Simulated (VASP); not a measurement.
# K2Hf3 (P-4m2) in VASP: a series of runs

The runs below take K2Hf3 through single point, relaxation of cell and atoms, with PBE.

All numbers are computed with VASP 6.6.1; they aren't measurements. Logs are shortened: lines on timing, memory, paths and dates and some standing lists are left out, and cuts for length are marked.

**1. The cell of the first run**

It takes space group P-4m2 (No. 115, tetragonal). Conventional cell: a = 3.952 Å, b = 3.952 Å, c = 9.236 Å, α = 90.00°, β = 90.00°, γ = 90.00°. Within 3.7 Å of K (site symmetry -4m2) lie 8 Hf at 2.79 to 3.27 Å. Within 3.7 Å of K (site symmetry -4m2) lie 4 Hf at 2.82 Å. Hf (site symmetry -4m2) has 4 K at 2.79 Å and 4 Hf at 3.27 Å within 3.7 Å. Within 3.7 Å of Hf (site symmetry 2mm) lie 4 K at 2.82 to 3.27 Å and 2 Hf at 3.27 Å.

The cell was generated, and may not be a known phase.

**2. Single point, PBE**

The input, INCAR:

```
PREC = Accurate ; ENCUT = 520
EDIFF = 1E-6 ; ISMEAR = 0
SIGMA = 0.1 ; LREAL = F
LASPH = T ; NELM = 100
ALGO = Normal ; ISIF = 2
LWAVE = F ; LCHARG = T
GGA = PE ; LELF = T
LVHAR = T ; NBANDS = 32
```

The input, KPOINTS:

```
regular mesh
0
Gamma
  4 4 2
```

The input, POSCAR:

```
K2Hf3
1.0
    3.9520470600      0.0000000000      0.0000000000
    0.0000000000      3.9520470600      0.0000000000
    0.0000000000      0.0000000000      9.2357184500
K Hf
2 3
Direct
    0.0000000000      0.0000000000      0.0000000000
    0.0000000000      0.0000000000      0.5000000000
    0.5000000000      0.5000000000      0.0000000000
    0.0000000000      0.5000000000      0.7179726400
    0.5000000000      0.0000000000      0.2820273600
```

Potentials or basis: VASP PAW PBE potentials, release 64 (K_sv, Hf_pv).

Run with:

```bash
> cat potpaw_PBE.64/K_sv/POTCAR potpaw_PBE.64/Hf_pv/POTCAR > POTCAR
> mpirun -np 1 vasp_std > vasp.out
```

OUTCAR:

```text
PREC = Accurate
   ENCUT = 520
   EDIFF = 1E-6
   ISMEAR = 0
   LREAL = F
   LASPH = T
   NELM = 100
   ISIF = 2
   GGA = PE

 ion  position               nearest neighbor table
   1  0.000  0.000  0.000-   3 2.79   3 2.79   3 2.79   3 2.79   4 3.27   5 3.27   5 3.27   4 3.27

   2  0.000  0.000  0.500-   4 2.82   5 2.82   4 2.82   5 2.82
   3  0.500  0.500  0.000-   1 2.79   1 2.79   1 2.79   1 2.79   5 3.27   5 3.27   4 3.27   4 3.27

   4  0.000  0.500  0.718-   2 2.82   2 2.82   3 3.27   1 3.27   1 3.27   3 3.27
   5  0.500  0.000  0.282-   2 2.82   2 2.82   3 3.27   3 3.27   1 3.27   1 3.27

  LATTYP: Found a simple tetragonal cell.
 ALAT       =     3.9520470600
 C/A-ratio  =     2.3369454639

  Lattice vectors:

 A1 = (   3.9520470600,   0.0000000000,   0.0000000000)
 A2 = (   0.0000000000,   3.9520470600,   0.0000000000)
 A3 = (   0.0000000000,   0.0000000000,   9.2357184500)

Analysis of symmetry for initial positions (statically):
=====================================================================
 Subroutine PRICEL returns:
 Original cell was already a primitive cell.

 Routine SETGRP: Setting up the symmetry group for a
 simple tetragonal supercell.

 Subroutine GETGRP returns: Found  8 space group operations
 (whereof  8 operations were pure point group operations)
 out of a pool of 16 trial point group operations.

The static configuration has the point symmetry D_2d.

Analysis of symmetry for dynamics (positions and initial velocities):
=====================================================================
 Subroutine PRICEL returns:
 Original cell was already a primitive cell.

 Routine SETGRP: Setting up the symmetry group for a
 simple tetragonal supercell.

 Subroutine GETGRP returns: Found  8 space group operations
 (whereof  8 operations were pure point group operations)
 out of a pool of 16 trial point group operations.

The dynamic configuration has the point symmetry D_2d.

 Subroutine INISYM returns: Found  8 space group operations
 (whereof  8 operations are pure point group operations),
 and found     1 'primitive' translations

----------------------------------------------------------------------------------------

                                     Primitive cell
[... 81 lines left out ...]
   LASPH  =      T    aspherical Exc in radial PAW
   ENCUT  =  520.0 eV  38.22 Ry    6.18 a.u.   7.35  7.35 17.17*2*pi/ulx,y,z
   NELM   =    100;   NELMIN=  2; NELMDL= -5     # of ELM steps
   EDIFF  = 0.1E-05   stopping-criterion for ELM
   LREAL  =      F    real-space projection
   EDIFFG = 0.1E-04   stopping-criterion for IOM
   NSW    =      0    number of steps for IOM
   IBRION =     -1    ionic relax: 0-MD 1-quasi-New 2-CG
   NFREE  =      0    steps in history (QN), initial steepest desc. (CG)
   ISIF   =      2    stress and relaxation
   ISYM   =      2    0-nonsym 1-usesym 2-fastsym
   POTIM  = 0.5000    time-step for ionic-motion
   TEBEG  =    0.0;   TEEND  =   0.0 temperature during run
   PSTRESS=    0.0 pullay stress
   NELECT =      48.0000    total number of electrons
   NUPDOWN=      -1.0000    fix difference up-down
   EMIN   =  10.00;   EMAX   =-10.00  energy-range for DOS
   EFERMI =   0.00;   METHOD = LEGACY
   ISMEAR =     0;   SIGMA  =   0.10  broadening in eV -4-tet -1-fermi 0-gaus
   EFERMI_NEDOS =   21; number of points for ismear=-14 and -15
   IALGO  =     38    algorithm
   IMIX   =      4    mixing-type and parameters
     AMIX     =   0.40;   BMIX     =  1.00
     AMIX_MAG =   1.60;   BMIX_MAG =  1.00
  volume/ion in A,a.u.               =      28.85       194.69
  Fermi-wavevector in a.u.,A,eV,Ry     =   1.134445  2.143791 17.510241  1.286966
  Thomas-Fermi vector in A             =   2.271149
   LORBIT       =      0    0 simple, 1 ext, 2 COOP (PROOUT), +10 PAW based schemes
   GGA     = PE    functional components
   LHFCALC =     F    Hartree Fock is set to
   AEXX    =    0.0000 exact exchange contribution
   IVDW    =     0    specifies the selected vdW correction
   LEPSILON=     F    determine dielectric tensor
   LRPA    =     F    only Hartree local field effects (RPA)
 non-spin polarized calculation
 Gauss-broadening in eV      SIGMA  =   0.10
  energy-cutoff  :      520.00
  volume of cell :      144.25
 maximum number of plane-waves:      3930
 NGX is ok and might be reduce to    30

 number of electron      47.9999989 magnetization

 Free energy of the ion-electron system (eV)
  ---------------------------------------------------
  ext. energy  EPLUGINS =         0.00000000
  ---------------------------------------------------
  free energy    TOTEN  =       -19.58649316 eV

  energy without entropy =      -19.53663679  energy(sigma->0) =      -19.56156497

 E-fermi :   2.7571     XC(G=0):  -9.4505

 val. band max:        2.7425249044   @ k =   0.2500   0.0000   0.0000
 cond. band min:       2.7682487948   @ k =   0.0000   0.0000   0.0000
 fundamental gap:      0.0257238905
 Fermi energy:         2.7570529816

 k-point     1 :       0.0000    0.0000    0.0000
  band No.  band energies     occupation
      1     -29.3146      2.00000
      2     -28.9998      2.00000
      3     -28.9954      2.00000
      4     -28.9954      2.00000
      5     -28.8901      2.00000
      6     -28.8901      2.00000
[... 409 lines left out ...]
     31       4.6369      0.00000
     32       4.8162      0.00000

------------------------ aborting loop because EDIFF is reached ----------------------------------------

  FORCE on cell =-STRESS in cart. coord.  units (eV):
  Direction    XX          YY          ZZ          XY          YZ          ZX
  --------------------------------------------------------------------------------------
  -------------------------------------------------------------------------------------
  Total        3.5852691      3.5852691      2.5710754      0.0000000      0.0000000     -0.0000000
  in kB       39.8214835     39.8214835     28.5568627      0.0000000      0.0000000     -0.0000000
  external PRESSURE =      36.0666099 kB  Pullay stress =       0.0000000 kB

 VOLUME and BASIS-vectors are now :
 -----------------------------------------------------------------------------
  energy-cutoff  :      520.00
  volume of cell :      144.25
      direct lattice vectors                 reciprocal lattice vectors
     3.952047060  0.000000000  0.000000000     0.253033424  0.000000000  0.000000000
     0.000000000  3.952047060  0.000000000     0.000000000  0.253033424  0.000000000
     0.000000000  0.000000000  9.235718450     0.000000000  0.000000000  0.108275280

 POSITION                                       TOTAL-FORCE (eV/Angst)
 -----------------------------------------------------------------------------------
      0.00000      0.00000      0.00000         0.000000     -0.000000      0.000000
      0.00000      0.00000      4.61786         0.000000     -0.000000      0.000000
      1.97602      1.97602      0.00000         0.000000      0.000000      0.000000
      0.00000      1.97602      6.63099         0.000000      0.000000      2.396692
      1.97602      0.00000      2.60473         0.000000     -0.000000     -2.396692
 -----------------------------------------------------------------------------------
    total drift:                                0.000000      0.000000      0.000000

  FREE ENERGIE OF THE ION-ELECTRON SYSTEM (eV)
  ---------------------------------------------------
  free  energy   TOTEN  =       -19.5864931604 eV

  energy  without entropy=      -19.5366367866  energy(sigma->0) =      -19.56156497
```

stdout:

```text
POSCAR found type information on POSCAR K Hf
 POSCAR found :  2 types and       5 ions
 scaLAPACK will be used
 LDA part: xc-table for (Slater+PW92), standard interpolation
 POSCAR, INCAR and KPOINTS ok, starting setup
 FFT: planning ... GRIDC
 FFT: planning ... GRID_SOFT
 FFT: planning ... GRID
 WAVECAR not read
 entering main loop
```

Wall time 77 s (1 thread of Intel Xeon 8259CL, shared host); peak memory 0.25 GiB.

Results:

```
Free energy            : -19.5865 eV
Pressure               : 3.6 GPa
Largest force          : 2.397 eV/Å
Band gap on the k mesh : zero (bands 24 and 25 overlap by 0.26 eV)
```

Forces in eV/Å, atoms in the order of the input:
```
K    0.000  0.000  0.000
K    0.000  0.000  0.000
Hf   0.000  0.000  0.000
Hf   0.000  0.000  2.397
Hf   0.000  0.000 -2.397
```

Caveat: the k points lie up to 0.40 Å⁻¹ apart; spin-orbit coupling is left out, which moves the levels of the heavy elements; forces of over 1 eV/Å act on the atoms, so gaps and moduli don't describe the material at rest.

**3. Single point, PBE**

This run uses another cell than the first one, of 37.70 Å³/atom.

The input, INCAR:

```
PREC = Accurate
ENCUT = 520
EDIFF = 1E-6
ISMEAR = 0
SIGMA = 0.1
LREAL = False
LASPH = True
NELM = 80
ALGO = Fast
ISIF = 2
LWAVE = False
LCHARG = False
GGA = PE
NBANDS = 32
```

KPOINTS is that of step 2.

The input, POSCAR:

```
K2Hf3
1.0
    4.0689151158      0.0000000000      0.0000000000
    0.0000000000      4.0689151158      0.0000000000
    0.0000000000      0.0000000000     11.3843472127
K Hf
2 3
Direct
    0.0000000000      0.0000000000      0.0000000000
    0.0000000000      0.0000000000      0.5000000000
    0.5000000000      0.5000000000      0.0000000000
    0.0000000000      0.5000000000      0.7894841741
    0.5000000000      0.0000000000      0.2105158259
```

Potentials or basis: VASP PAW PBE potentials, release 64 (K_sv, Hf_pv).

Run with:

```bash
> cat potpaw_PBE.64/K_sv/POTCAR potpaw_PBE.64/Hf_pv/POTCAR > POTCAR
> mpirun -np 1 vasp_std > vasp.out
```

Wall time 3.5 min (1 thread of Intel Xeon 8259CL, shared host); peak memory 0.3 GiB.

It converged, with:

```
Free energy            : -21.8868 eV
Pressure               : 0.0 GPa
Largest force          : 0.034 eV/Å
Band gap on the k mesh : zero (bands 24 and 25 overlap by 0.59 eV)
```

Forces in eV/Å, atoms in the order of the input:
```
K    0.000  0.000  0.000
K    0.000  0.000  0.000
Hf   0.000  0.000  0.000
Hf   0.000  0.000  0.034
Hf   0.000  0.000 -0.034
```

Stress tensor (GPa, compression positive):
```
-0.05  0.00  0.00
 0.00 -0.05  0.00
 0.00  0.00  0.22
```

Levels at points of the mesh, in eV from the Fermi level:
| k point | band 20 | band 21 | band 22 | band 23 | band 24 | band 25 | band 26 | band 27 | band 28 | band 29 |
| --- | --- | --- | --- | --- | --- | --- | --- | --- | --- | --- |
| (0.00, 0.00, 0.00) | -2.16 | -2.00 | -1.02 | -0.56 | -0.25 | -0.25 | -0.05 | 0.30 | 0.90 | 1.31 |
| (0.50, 0.00, 0.00) | -1.10 | -0.60 | -0.51 | -0.31 | -0.18 | -0.13 | 0.09 | 0.81 | 1.06 | 1.14 |
| (0.50, 0.50, 0.00) | -1.65 | -0.48 | -0.45 | -0.45 | 0.34 | 0.68 | 0.73 | 0.88 | 1.36 | 1.69 |
| (0.00, 0.00, 0.50) | -2.00 | -1.89 | -0.68 | -0.63 | -0.25 | -0.25 | -0.07 | 0.30 | 0.31 | 1.28 |
| (0.50, 0.00, 0.50) | -1.10 | -0.62 | -0.51 | -0.34 | -0.14 | -0.13 | 0.09 | 0.88 | 1.08 | 1.12 |
| (0.50, 0.50, 0.50) | -1.64 | -0.47 | -0.47 | -0.44 | 0.16 | 0.44 | 1.18 | 1.26 | 1.34 | 1.46 |

Caveat: the k points lie up to 0.39 Å⁻¹ apart, too coarse for converged energies and pressures of a metal; spin-orbit coupling is left out, which moves the levels of the heavy elements.

**4. Relaxation of cell and atoms, PBE**

The input, INCAR:

```
SYSTEM = K2Hf3
PREC = Accurate
ENCUT = 600
EDIFF = 1E-7
ISMEAR = 0
SIGMA = 0.1
LREAL = .FALSE.
LASPH = .TRUE.
NELM = 80
ALGO = Fast
ISIF = 3
LWAVE = .FALSE.
LCHARG = .FALSE.
GGA = PE
IBRION = 2
NSW = 90
EDIFFG = -0.04
```

The input, KPOINTS:

```
regular mesh
0
G
  4 4 2
  0 0 0
```

The input, POSCAR:

```
K2Hf3
1.0
    3.9520470600      0.0000000000      0.0000000000
    0.0000000000      3.9520470600      0.0000000000
    0.0000000000      0.0000000000      9.2357184500
K Hf
2 3
Direct
    0.0000000000      0.0000000000      0.0000000000
    0.0000000000      0.0000000000      0.5000000000
    0.5000000000      0.5000000000      0.0000000000
    0.0000000000      0.5000000000      0.7179726400
    0.5000000000      0.0000000000      0.2820273600
```

Run with:

```bash
> cat potpaw_PBE.64/K_sv/POTCAR potpaw_PBE.64/Hf_pv/POTCAR > POTCAR
> mpirun -np 1 vasp_std > vasp.out
```

Wall time 29 min (1 thread of Intel Xeon 8259CL, shared host); peak memory 0.31 GiB.

The run converged. Its results:

| Item | Value |
| --- | --- |
| Free energy | -21.8834 eV |
| Relaxed volume | 37.86 Å³/atom |
| Relaxed cell | a = 4.049 Å, b = 4.049 Å, c = 11.545 Å, α = 90.00°, β = 90.00°, γ = 90.00° |
| Space group after relaxing (to 0.1 Å) | P-4m2 (No. 115) |
| Energy gained by relaxing | 459.4 meV/atom |
| Ionic steps | 13 |
| Pressure after relaxing | 0.0 GPa |
| Largest force after relaxing | 0.008 eV/Å |
| Band gap on the k mesh | zero (bands 24 and 25 overlap by 0.58 eV) |

Forces in eV/Å, atoms in the order of the input:
```
K    0.000  0.000  0.000
K    0.000  0.000  0.000
Hf   0.000  0.000  0.000
Hf   0.000  0.000 -0.008
Hf   0.000  0.000  0.008
```

Stress tensor (GPa, compression positive):
```
 0.05  0.00  0.00
 0.00  0.05  0.00
 0.00  0.00 -0.08
```

The path:
| step | energy change (eV) | largest force (eV/Å) | pressure (GPa) | volume (Å³) |
| --- | --- | --- | --- | --- |
| 1 | 0.0000 | 2.3958 | 3.61 | 144.25 |
| 2 | -0.7361 | 2.0437 | 1.42 | 158.24 |
| 3 | -1.5526 | 1.4101 | -1.13 | 190.16 |
| 4 | -1.6761 | 1.1171 | -1.78 | 205.91 |
| 5 | -2.0004 | 0.1581 | 0.05 | 194.05 |
| 6 | -2.0157 | 0.1258 | 0.61 | 191.26 |
| 7 | -2.1962 | 0.2147 | 0.42 | 192.33 |
| 8 | -2.2718 | 0.3598 | 0.41 | 192.39 |
| 9 | -2.2741 | 0.3507 | 0.40 | 192.47 |
| 10 | -2.2805 | 0.0680 | -0.69 | 197.96 |
| 11 | -2.2870 | 0.0985 | -0.26 | 195.64 |
| 12 | -2.2932 | 0.0639 | -0.16 | 193.22 |
| 13 | -2.2970 | 0.0082 | 0.00 | 189.30 |

Final structure:
```
CELL_PARAMETERS angstrom
4.04934 0.00000 0.00000
0.00000 4.04934 0.00000
0.00000 0.00000 11.54498
ATOMIC_POSITIONS crystal
K 0.00000 0.00000 0.00000
K 0.00000 0.00000 0.50000
Hf 0.50000 0.50000 0.00000
Hf 0.00000 0.50000 0.79151
Hf 0.50000 0.00000 0.20849
```

Levels at points of the mesh, in eV from the Fermi level:
```
           k point  band 21  band 22  band 23  band 24  band 25  band 26  band 27  band 28
(0.00, 0.00, 0.00)    -2.04    -1.04    -0.56    -0.24    -0.24    -0.06     0.29     0.83
(0.50, 0.00, 0.00)    -0.62    -0.51    -0.32    -0.18    -0.12     0.11     0.80     1.10
(0.50, 0.50, 0.00)    -0.47    -0.44    -0.44     0.33     0.72     0.73     0.91     1.34
(0.00, 0.00, 0.50)    -1.92    -0.73    -0.64    -0.24    -0.24    -0.07     0.25     0.29
(0.50, 0.00, 0.50)    -0.63    -0.51    -0.34    -0.14    -0.13     0.11     1.11     1.14
(0.50, 0.50, 0.50)    -0.46    -0.46    -0.44     0.18     0.46     1.19     1.26     1.36
```

Caveat: the k points lie up to 0.39 Å⁻¹ apart in the final cell, too coarse for converged energies and pressures of a metal; the volume moved by over 15 % at a fixed basis, so the end points are rough; spin-orbit coupling is left out, which moves the levels of the heavy elements.

**5. Single point, PBE**

This run uses another cell than the first one, of 38.42 Å³/atom.

The input, INCAR:

```
PREC = Accurate ; ENCUT = 520
EDIFF = 1E-7 ; ISMEAR = 0
SIGMA = 0.1 ; LREAL = False
LASPH = True ; NELM = 100
ALGO = Fast ; ISIF = 2
LWAVE = False ; LCHARG = False
GGA = PE ; NBANDS = 32
```

The input, KPOINTS:

```
Automatic mesh
0
Gamma
  10 10 4
```

The input, POSCAR:

```
K2Hf3
1.0
    4.0825754705      0.0000000000      0.0000000000
    0.0000000000      4.0825754705      0.0000000000
    0.0000000000      0.0000000000     11.5241141247
K Hf
2 3
Direct
    0.0000000000      0.0000000000      0.0000000000
    0.0000000000      0.0000000000      0.5000000000
    0.5000000000      0.5000000000      0.0000000000
    0.0000000000      0.5000000000      0.7921318149
    0.5000000000      0.0000000000      0.2078681851
```

Run with:

```bash
> cat potpaw_PBE.64/K_sv/POTCAR potpaw_PBE.64/Hf_pv/POTCAR > POTCAR
> mpirun -np 1 vasp_std > vasp.out
```

Run time: 26 min. Hardware: 1 thread of Intel Xeon 8259CL, shared host; peak memory 0.5 GiB.

The run converged. Its results:

```yaml
Free_energy: -21.9135 eV
Pressure: -0.1 GPa
Largest_force: 0.029 eV/Å
Band_gap_on_the_k_mesh: zero (bands 24 and 25 overlap by 0.57 eV)
```

Forces on the atoms (eV/Å):
```
K    0.000  0.000  0.000
K    0.000  0.000  0.000
Hf   0.000  0.000  0.000
Hf   0.000  0.000  0.029
Hf   0.000  0.000 -0.029
```

Levels at points of the mesh, in eV from the Fermi level:
| k point | band 21 | band 22 | band 23 | band 24 | band 25 | band 26 | band 27 | band 28 |
| --- | --- | --- | --- | --- | --- | --- | --- | --- |
| (0.00, 0.00, 0.00) | -1.89 | -1.03 | -0.54 | -0.21 | -0.21 | -0.04 | 0.38 | 0.85 |
| (0.50, 0.00, 0.00) | -0.56 | -0.47 | -0.28 | -0.16 | -0.12 | 0.11 | 0.79 | 1.08 |
| (0.50, 0.50, 0.00) | -0.43 | -0.42 | -0.42 | 0.36 | 0.69 | 0.73 | 0.90 | 1.42 |
| (0.00, 0.00, 0.50) | -1.84 | -0.72 | -0.62 | -0.21 | -0.21 | -0.04 | 0.26 | 0.38 |
| (0.50, 0.00, 0.50) | -0.58 | -0.47 | -0.30 | -0.13 | -0.12 | 0.12 | 0.86 | 1.10 |
| (0.50, 0.50, 0.50) | -0.45 | -0.45 | -0.40 | 0.19 | 0.46 | 1.17 | 1.25 | 1.33 |

Caveat: spin-orbit coupling is left out, which moves the levels of the heavy elements.

**6. Summary**

| task | cell | k mesh | cutoff (eV) | gap on the mesh (eV) | pressure (GPa) | largest force (eV/Å) |
| --- | --- | --- | --- | --- | --- | --- |
| single point | a = 3.952, b = 3.952, c = 9.236 Å, 5 atoms, atomic positions A | 4 × 4 × 2 | 520 | none | 3.6 | 2.40 |
| single point | a = 4.069, b = 4.069, c = 11.384 Å, 5 atoms, atomic positions B | 4 × 4 × 2 | 520 | none | 0.0 | 0.03 |
| relaxation of cell and atoms | relaxed from a = 3.952, b = 3.952, c = 9.236 Å, 5 atoms, atomic positions A | 4 × 4 × 2 | 600 | none | 0.0 | 0.01 |
| single point | a = 4.083, b = 4.083, c = 11.524 Å, 5 atoms, atomic positions C | 10 × 10 × 4 | 520 | none | -0.1 | 0.03 |

Alike in all rows: level PBE; potentials or basis VASP PAW PBE potentials, release 64 (K_sv, Hf_pv); no spin polarisation; smearing gaussian 0.1 eV.

Caveats: some runs use coarse meshes; spin-orbit coupling is left out, which moves the levels of the heavy elements; forces of over 1 eV/Å act on the atoms, so gaps and moduli don't describe the material at rest (at least some runs); the volume moved by over 15 % at a fixed basis, so the end points are rough (at least some runs).

Absolute energies hang on the potentials; compare differences alone.

The gap in the log of VASP goes by the Fermi energy; the results here count the filled bands.